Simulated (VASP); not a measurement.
Set up this calculation in VASP 6.6.1, as the native input.

- Task: single point
- Functional: PBEsol
- Potentials or basis: VASP PAW PBE potentials, release 64 (Hf_pv, O)
- Cutoff: 600 eV
- k mesh: 8 × 8 × 8
- Occupations: gaussian, width 0.01 eV
- Spin: no spin polarisation
- Dipole correction: no
- Further INCAR settings: ALGO = Normal; EDIFF = 1e-06; NBANDS = 18

The structure of HfO2 lies in POSCAR:

```
HfO2
1.0
    0.0000000000      2.5291823181      2.5291823181
    2.5291823181      0.0000000000      2.5291823181
    2.5291823181      2.5291823181      0.0000000000
Hf O
1 2
Direct
    0.0000000000      0.0000000000      0.0000000000
    0.2500000000      0.2500000000      0.2500000000
    0.7500000000      0.7500000000      0.7500000000
```

These files were run (other wordings do the same):

INCAR

```
PREC     = Accurate       # precision mode
ENCUT    = 600            # plane-wave cutoff, eV
EDIFF    = 1E-6           # SCF threshold, eV
ISMEAR   = 0              # smearing method
SIGMA    = 0.01           # smearing width, eV
LREAL    = False          # projectors in reciprocal space
LASPH    = True           # aspherical terms in the spheres
NELM     = 120            # most SCF steps
ALGO     = Normal         # electronic algorithm
ISIF     = 2              # what is computed and relaxed
LWAVE    = False          # write WAVECAR
LCHARG   = False          # write CHGCAR
GGA      = PS             # functional
NBANDS   = 18             # bands
GGA_COMPAT= False
```

KPOINTS

```
regular mesh
0
Gamma
  8 8 8
```

Potentials or basis: VASP PAW PBE potentials, release 64 (Hf_pv, O).

Run with:

```console
$ cat potpaw_PBE.64/Hf_pv/POTCAR potpaw_PBE.64/O/POTCAR > POTCAR
$ mpirun -np 1 vasp_std > vasp.out
```

It gave:

- Pressure: -6.1 GPa
- Band gap on the k mesh: 3.69 eV

Caveat: the cell stands under tension; the PAW data sets were made with another functional, which shifts forces and pressure a little; spin-orbit coupling is left out, which moves the levels of the heavy elements.

It took 38 s on 1 thread of Intel Xeon 8259CL, with other jobs on the host, peak memory 0.18 GiB.
